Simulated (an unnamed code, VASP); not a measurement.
**Two plane-wave programs on RuBrF**

File POSCAR:

```
RuBrF
1.0
    3.4431593361      0.0000000000      0.0000000000
   -1.7215796680      2.9818634544      0.0000000000
    0.0000000000      0.0000000000     29.7193855216
Ru F Br
1 1 1
Direct
    0.3333333333      0.6666666667      0.3017798027
    0.6666666667      0.3333333333      0.3480757175
    0.6666666667      0.3333333333      0.2586424021
```

The input INCAR.step1:

```
SYSTEM = RuBrF
PREC = Accurate
ENCUT = 520
ISMEAR = 0
SIGMA = 0.01
LREAL = .False.
LASPH = .True.
NELM = 60
LDIPOL = .True.
IDIPOL = 3
DIPOL = 0.5 0.5 0.303
NBANDS = 21
GGA = PE
ALGO = Normal
EDIFF = 1E-4
LWAVE = .True.
LCHARG = .False.
```

File INCAR.step2:

```
SYSTEM = RuBrF
PREC = Accurate
ENCUT = 520
EDIFF = 1E-6
ISMEAR = 0
SIGMA = 0.01
LREAL = .False.
LASPH = .True.
NELM = 60
ALGO = Normal
ISIF = 2
LWAVE = .False.
LCHARG = .True.
LDIPOL = .True.
IDIPOL = 3
DIPOL = 0.5 0.5 0.303
METAGGA = R2SCAN
LMIXTAU = .True.
LELF = .True.
LVHAR = .True.
LVACPOTAV = .True.
NBANDS = 21
ISTART = 1
```

Contents of KPOINTS:

```
Automatic mesh
0
Gamma
  12 12 1
  0 0 0
```

Input for the unnamed code:

```yaml
crystal:
  lattice:
    - [3.4431593361, 0.0, 0.0]
    - [-1.721579668, 2.9818634544, 0.0]
    - [0.0, 0.0, 29.7193855216]
  atoms:
    - { symbol: Ru, position: [0.3333333333, 0.6666666667, 0.3017798027] }
    - { symbol: F, position: [0.6666666667, 0.3333333333, 0.3480757175] }
    - { symbol: Br, position: [0.6666666667, 0.3333333333, 0.2586424021] }
  periodic: [true, true, false]
kpoints:
  mp_grid: { grid: [12, 12, 1] }
  band_path:
    path:
      - [0.0, 0.0, 0.0]
      - [0.5, 0.0, 0.0]
      - [0.3333333333, 0.3333333333, 0.0]
      - [0.145833, 0.427083, 0.0]
      - [0.0, 0.5, 0.0]
      - [0.4666666667, 0.0666666667, 0.0]
    npoints: 1
hamiltonian:
  xc: r2scan
scf:
  occupations: { method: fixed }
  n_extra_bands: 4
output:
  forces: true
  stress: true
  eigenvalues: true
```

Alike in both runs: task single point; functional r2SCAN; k mesh 12 × 12 × 1; no spin polarisation.

|  | VASP | unnamed code |
| --- | --- | --- |
| version | VASP 6.6.1 | unnamed code |
| potentials or method | VASP PAW PBE potentials, release 64 (Ru_pv, F, Br) | plane waves, PAW |
| plane-wave cutoff (eV) | 520 | 500 |
| occupations | gaussian, width 0.01 eV | fixed |
| valence electrons in the cell | 28 | 30 |

|  | VASP | unnamed code | unnamed code less VASP |
| --- | --- | --- | --- |
| gap on the k mesh at the Fermi level (eV) | 0.89 | 0.90 | +0.007 |
| rms of the force components (eV/Å) | 0.016 | 0.001 | -0.0149 |

VASP's potentials were made for PBE, not for r2SCAN. Atom by atom the forces differ by 0.015 eV/Å (rms over components). VASP's potentials hold 28 valence electrons a cell and the unnamed code's 30, so a difference there can come from the potentials and not from the codes.

Cost of the runs:

- unnamed code: 24 s of wall time on 2 threads of an Arm Neoverse V1, started by `dft run input.yaml --threads 2 --pin off --max-ram 2764MiB --backend cpu --events-out ev --progress --plain --runs-dir out`.

Each run was timed once on a shared host, so it is rough. A time includes anything else that the run computed. The unnamed code was a development build.
